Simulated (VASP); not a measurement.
# CaO (I4/mmm) in VASP: single point with HSE06

Aim: the single point of CaO with HSE06.

All numbers are computed with VASP 6.6.1; they aren't measurements. Logs are shortened: lines on timing, memory, paths and dates and some standing lists are left out, and cuts for length are marked.

**1. The cell of the first run**

Symmetry: I4/mmm, No. 139, tetragonal system. Conventional cell: a = 3.255 Å, b = 3.255 Å, c = 4.903 Å, α = 90.00°, β = 90.00°, γ = 90.00°. Within 3.0 Å of Ca (site symmetry 4/mmm) lie 6 O at 2.30 to 2.45 Å. Within 3.0 Å of O (site symmetry 4/mmm) lie 6 Ca at 2.30 to 2.45 Å.

**2. Single point, HSE06 (epitaxial xy strain -4.0%)**

The input, POSCAR:

```
CaO
1.0
    0.0000000000      2.3016481090      2.4512514326
    2.3016481090      0.0000000000      2.4512514326
    2.3016481090      2.3016481090      0.0000000000
Ca O
1 1
Direct
    0.0000000000      0.0000000000      0.0000000000
    0.5000000000      0.5000000000      0.5000000000
```

The input, INCAR.step1:

```
SYSTEM = CaO
PREC = Accurate
ENCUT = 520
EDIFF = 1E-5
ISMEAR = 0
SIGMA = 0.01
LREAL = .FALSE.
LASPH = .TRUE.
NELM = 60
ALGO = Normal
ISIF = 2
LWAVE = .TRUE.
LCHARG = .FALSE.
GGA = PE
NBANDS = 15
```

The input, INCAR.step2:

```
SYSTEM = CaO
PREC = Accurate
ENCUT = 520
EDIFF = 1E-6
ISMEAR = 0
SIGMA = 0.01
LREAL = .FALSE.
LASPH = .TRUE.
NELM = 60
ALGO = Normal
ISIF = 2
LWAVE = .FALSE.
LCHARG = .FALSE.
GGA = PE
LHFCALC = .TRUE.
HFSCREEN = 0.2079
PRECFOCK = Normal
ISTART = 1
NBANDS = 15
```

The input, KPOINTS:

```
Automatic mesh
0
G
  6 6 6
  0 0 0
```

Potentials or basis: VASP PAW PBE potentials, release 64 (Ca_sv, O).

The run is started by

```console
> cat potpaw_PBE.64/Ca_sv/POTCAR potpaw_PBE.64/O/POTCAR > POTCAR
> cp INCAR.step1 INCAR
> mpirun -np 1 vasp_std > vasp.out
> cp INCAR.step2 INCAR
> mpirun -np 1 vasp_std > vasp.out
```

OUTCAR:

```text
SYSTEM = CaO
   PREC = Accurate
   ENCUT = 520
   EDIFF = 1E-6
   ISMEAR = 0
   LREAL = .FALSE.
   LASPH = .TRUE.
   NELM = 60
   ISIF = 2
   GGA = PE
   LHFCALC = .TRUE.
   HFSCREEN = 0.2079
   PRECFOCK = Normal
   ISTART = 1

 ion  position               nearest neighbor table
   1  0.000  0.000  0.000-   2 2.30   2 2.30   2 2.30   2 2.30   2 2.45   2 2.45
   2  0.500  0.500  0.500-   1 2.30   1 2.30   1 2.30   1 2.30   1 2.45   1 2.45

  LATTYP: Found a body centered tetragonal cell.
 ALAT       =     3.2550219716
 C/A-ratio  =     1.5061351069

  Lattice vectors:

 A1 = (  -2.3016481090,   0.0000000000,   2.4512514326)
 A2 = (   2.3016481090,   0.0000000000,   2.4512514326)
 A3 = (   0.0000000000,   2.3016481090,  -2.4512514326)

Analysis of symmetry for initial positions (statically):
=====================================================================
 Subroutine PRICEL returns:
 Original cell was already a primitive cell.

 Routine SETGRP: Setting up the symmetry group for a
 body centered tetragonal supercell.

 Subroutine GETGRP returns: Found 16 space group operations
 (whereof 16 operations were pure point group operations)
 out of a pool of 16 trial point group operations.

The static configuration has the point symmetry D_4h.

Analysis of symmetry for dynamics (positions and initial velocities):
=====================================================================
 Subroutine PRICEL returns:
 Original cell was already a primitive cell.

 Routine SETGRP: Setting up the symmetry group for a
 body centered tetragonal supercell.

 Subroutine GETGRP returns: Found 16 space group operations
 (whereof 16 operations were pure point group operations)
 out of a pool of 16 trial point group operations.

The dynamic configuration has the point symmetry D_4h.

 Subroutine INISYM returns: Found 16 space group operations
 (whereof 16 operations are pure point group operations),
 and found     1 'primitive' translations

----------------------------------------------------------------------------------------

                                     Primitive cell

  volume of cell :      25.9714

  direct lattice vectors                    reciprocal lattice vectors
     0.000000000  2.301648109  2.451251433    -0.217235640  0.217235640  0.203977443
     2.301648109  0.000000000  2.451251433     0.217235640 -0.217235640  0.203977443
     2.301648109  2.301648109  0.000000000     0.217235640  0.217235640 -0.203977443

  length of vectors
     3.362471948  3.362471948  3.255021972     0.368767466  0.368767466  0.368767466

  position of ions in fractional coordinates (direct lattice)
     0.000000000  0.000000000  0.000000000
     0.500000000  0.500000000  0.500000000

  ion indices of the primitive-cell ions
   primitive index   ion index
                 1           1
                 2           2

----------------------------------------------------------------------------------------

 KPOINTS: Automatic mesh

Automatic generation of k-mesh.
 Grid dimensions read from file:
 generate k-points for:    6    6    6

 Generating k-lattice:

  Cartesian coordinates                     Fractional coordinates (reciprocal lattice)
    -0.036205940  0.036205940  0.033996241     0.166666667  0.000000000  0.000000000
     0.036205940 -0.036205940  0.033996241     0.000000000  0.166666667  0.000000000
     0.036205940  0.036205940 -0.033996241     0.000000000  0.000000000  0.166666667

  Length of vectors
     0.061461244  0.061461244  0.061461244

  Shift w.r.t. Gamma in fractional coordinates (k-lattice)
     0.000000000  0.000000000  0.000000000

 Subroutine IBZKPT returns following result:
 ===========================================

 Found     30 irreducible k-points:

 Following reciprocal coordinates:
            Coordinates               Weight
  0.000000  0.000000  0.000000      1.000000
  0.166667 -0.000000  0.000000      8.000000
  0.333333  0.000000  0.000000      8.000000
  0.500000  0.000000  0.000000      4.000000
  0.166667  0.166667  0.000000      2.000000
  0.333333  0.166667  0.000000      8.000000
[... 16 lines left out ...]
  0.333333  0.000000  0.333333      4.000000
  0.500000  0.000000  0.333333     16.000000
 [... further k-points ...]
   k-points           NKPTS =     30   k-points in BZ     NKDIM =    216   number of bands    NBANDS=     15
   number of dos      NEDOS =    301   number of ions     NIONS =      2
   total plane-waves  NPLWV =  18816
   dimension x,y,z NGX =    28 NGY =   28 NGZ =   24
   dimension x,y,z NGXF=    56 NGYF=   56 NGZF=   48
   ions per type =               1   1
   NGX,Y,Z   is equivalent  to a cutoff of  13.84, 13.84, 12.26 a.u.
   NGXF,Y,Z  is equivalent  to a cutoff of  27.69, 27.69, 24.52 a.u.
 SYSTEM =  CaO
   PREC   = accura    normal or accurate (medium, high low for compatibility)
   ISTART =      1    job   : 0-new  1-cont  2-samecut
   ICHARG =      0    charge: 1-file 2-atom 10-const
   ISPIN  =      1    spin polarized calculation?
   LNONCOLLINEAR =      F non collinear calculations
   LSORBIT =      F    spin-orbit coupling
   LASPH  =      T    aspherical Exc in radial PAW
   ENCUT  =  520.0 eV  38.22 Ry    6.18 a.u.   6.25  6.25  6.05*2*pi/ulx,y,z
   NELM   =     60;   NELMIN=  2; NELMDL=  0     # of ELM steps
   EDIFF  = 0.1E-05   stopping-criterion for ELM
   LREAL  =      F    real-space projection
   EDIFFG = 0.1E-04   stopping-criterion for IOM
   NSW    =      0    number of steps for IOM
   IBRION =     -1    ionic relax: 0-MD 1-quasi-New 2-CG
   NFREE  =      0    steps in history (QN), initial steepest desc. (CG)
   ISIF   =      2    stress and relaxation
   ISYM   =      3    0-nonsym 1-usesym 2-fastsym
   POTIM  = 0.5000    time-step for ionic-motion
   TEBEG  =    0.0;   TEEND  =   0.0 temperature during run
   PSTRESS=    0.0 pullay stress
   NELECT =      16.0000    total number of electrons
   NUPDOWN=      -1.0000    fix difference up-down
   EMIN   =  10.00;   EMAX   =-10.00  energy-range for DOS
   EFERMI =   0.00;   METHOD = LEGACY
   ISMEAR =     0;   SIGMA  =   0.01  broadening in eV -4-tet -1-fermi 0-gaus
   EFERMI_NEDOS =   21; number of points for ismear=-14 and -15
   IALGO  =     38    algorithm
   IMIX   =      1    mixing-type and parameters
     AMIX     =   0.40;   BMIX     =  1.00
     AMIX_MAG =   1.60;   BMIX_MAG =  1.00
  volume/ion in A,a.u.               =      12.99        87.63
  Fermi-wavevector in a.u.,A,eV,Ry     =   1.392995  2.632379 26.401226  1.940435
  Thomas-Fermi vector in A             =   2.516684
   LORBIT       =      0    0 simple, 1 ext, 2 COOP (PROOUT), +10 PAW based schemes
   GGA     = PE    functional components
   LHFCALC =     T    Hartree Fock is set to
   PRECFOCK=normal    Normal, Fast or Accurate (Low or Medium for compatibility)
   ENCUT4O =  -1.0   cutoff for four orbital integrals eV
   NKREDX  =     1    reduce k-point grid by
   NKREDY  =     1    reduce k-point grid by
   NKREDZ  =     1    reduce k-point grid by
   AEXX    =    0.2500 exact exchange contribution
   HFSCREEN=    0.2079 screening length (either q_TF or 0.3 A-1)
   HFSCREENC=   0.2079 screening length for correlation (either q_TF or 0.3 A-1)
   ENCUTFOCK=  -1.0 apply spherical cutoff to Coloumb kernel
   IVDW    =     0    specifies the selected vdW correction
   LEPSILON=     F    determine dielectric tensor
   LRPA    =     F    only Hartree local field effects (RPA)
 non-spin polarized calculation
 Gauss-broadening in eV      SIGMA  =   0.01
  energy-cutoff  :      520.00
  volume of cell :       25.97
 maximum number of plane-waves:       712
 NGX is ok and might be reduce to    28

 number of electron      15.9999999 magnetization

 Free energy of the ion-electron system (eV)
  ---------------------------------------------------
  ext. energy  EPLUGINS =         0.00000000
  ---------------------------------------------------
  free energy    TOTEN  =       -14.78116805 eV

  energy without entropy =      -14.78116805  energy(sigma->0) =      -14.78116805

 E-fermi :   1.8084     XC(G=0):  -8.8682

 val. band max:        1.7115628798   @ k =   0.0000   0.0000   0.0000
 cond. band min:       6.8921243136   @ k =   0.5000   0.0000   0.5000
 fundamental gap:      5.1805614338
 Fermi energy:         1.8083514576

 k-point     1 :       0.0000    0.0000    0.0000
  band No.  band energies     occupation
      1     -38.2227      2.00000
      2     -17.4797      2.00000
      3     -17.4495      2.00000
      4     -17.4495      2.00000
      5     -15.5202      2.00000
      6       1.5803      2.00000
      7       1.7116      2.00000
      8       1.7116      2.00000
      9       8.3106      0.00000
     10       9.7150      0.00000
     11      10.2260      0.00000
     12      10.2260      0.00000
     13      11.6778      0.00000
     14      12.1089      0.00000
     15      18.8434      0.00000

 k-point     2 :       0.1667   -0.0000    0.0000
  band No.  band energies     occupation
      1     -38.1867      2.00000
      2     -18.0659      2.00000
      3     -17.4994      2.00000
      4     -17.4527      2.00000
      5     -14.8851      2.00000
      6       0.7338      2.00000
      7       1.2304      2.00000
      8       1.2816      2.00000
      9       9.4600      0.00000
     10       9.9623      0.00000
     11      10.5112      0.00000
     12      10.7316      0.00000
     13      12.4325      0.00000
     14      12.9015      0.00000
     15      20.0512      0.00000
[... 365 lines left out ...]
      3     -17.7436      2.00000
      4     -17.6780      2.00000
      5     -14.7120      2.00000
      6      -0.2299      2.00000
      7       1.1528      2.00000
      8       1.2821      2.00000
      9       7.5036      0.00000
     10      11.1095      0.00000
     11      12.9732      0.00000
     12      13.2766      0.00000
     13      13.3931      0.00000
     14      15.4859      0.00000
     15      21.2367      0.00000

 k-point    24 :       0.5000    0.0000    0.3333
  band No.  band energies     occupation
      1     -38.0364      2.00000
      2     -18.4220      2.00000
      3     -17.8918      2.00000
      4     -17.7235      2.00000
      5     -14.7915      2.00000
      6       0.1373      2.00000
      7       0.7159      2.00000
      8       0.9735      2.00000
      9       7.8661      0.00000
     10      12.1655      0.00000
     11      13.1306      0.00000
     12      13.6517      0.00000
     13      13.8960      0.00000
     14      16.3631      0.00000
     15      18.9560      0.00000

 [... further k-points ...]

------------------------ aborting loop because EDIFF is reached ----------------------------------------

  FORCE on cell =-STRESS in cart. coord.  units (eV):
  Direction    XX          YY          ZZ          XY          YZ          ZX
  --------------------------------------------------------------------------------------
  -------------------------------------------------------------------------------------
  Total        2.3783061      2.3783061      0.1934401      0.0000000      0.0000000      0.0000000
  in kB      146.7177390    146.7177390     11.9333211      0.0000000      0.0000000      0.0000000
  external PRESSURE =     101.7895997 kB  Pullay stress =       0.0000000 kB

 VOLUME and BASIS-vectors are now :
 -----------------------------------------------------------------------------
  energy-cutoff  :      520.00
  volume of cell :       25.97
      direct lattice vectors                 reciprocal lattice vectors
     0.000000000  2.301648109  2.451251433    -0.217235640  0.217235640  0.203977443
     2.301648109  0.000000000  2.451251433     0.217235640 -0.217235640  0.203977443
     2.301648109  2.301648109  0.000000000     0.217235640  0.217235640 -0.203977443

 POSITION                                       TOTAL-FORCE (eV/Angst)
 -----------------------------------------------------------------------------------
      0.00000      0.00000      0.00000         0.000000     -0.000000     -0.000000
      2.30165      2.30165      2.45125         0.000000      0.000000      0.000000
 -----------------------------------------------------------------------------------
    total drift:                                0.000000     -0.000000      0.000000

  FREE ENERGIE OF THE ION-ELECTRON SYSTEM (eV)
  ---------------------------------------------------
  free  energy   TOTEN  =       -14.7811680525 eV

  energy  without entropy=      -14.7811680525  energy(sigma->0) =      -14.78116805
```

It took 1.5 h on 1 thread of Intel Xeon 8259CL, shared host; peak memory 0.28 GiB.

Results:

```yaml
Free_energy: -14.7812 eV
Pressure: 10.2 GPa
Band_gap_on_the_k_mesh: 5.18 eV (least direct gap 5.61 eV)
```

Levels at points of the mesh, in eV from the valence-band top:
```tsv
k point	band 6	band 7	band 8	band 9	band 10	band 11
(0.00, 0.00, 0.00)	-0.13	0.00	0.00	6.60	8.00	8.51
(0.50, 0.00, 0.00)	-3.04	-1.50	-1.46	9.34	10.54	10.95
(0.50, 0.50, 0.00)	-1.68	-0.34	-0.34	5.39	10.65	11.52
(0.50, 0.00, 0.50)	-1.31	-0.55	-0.43	5.18	10.54	11.67
```

Caveat: the cell differs from its parent crystal (epitaxial xy strain -4.0%); the stress differs along the axes, from 1 to 15 GPa; the PAW data sets were made with another functional, which shifts forces and pressure a little.
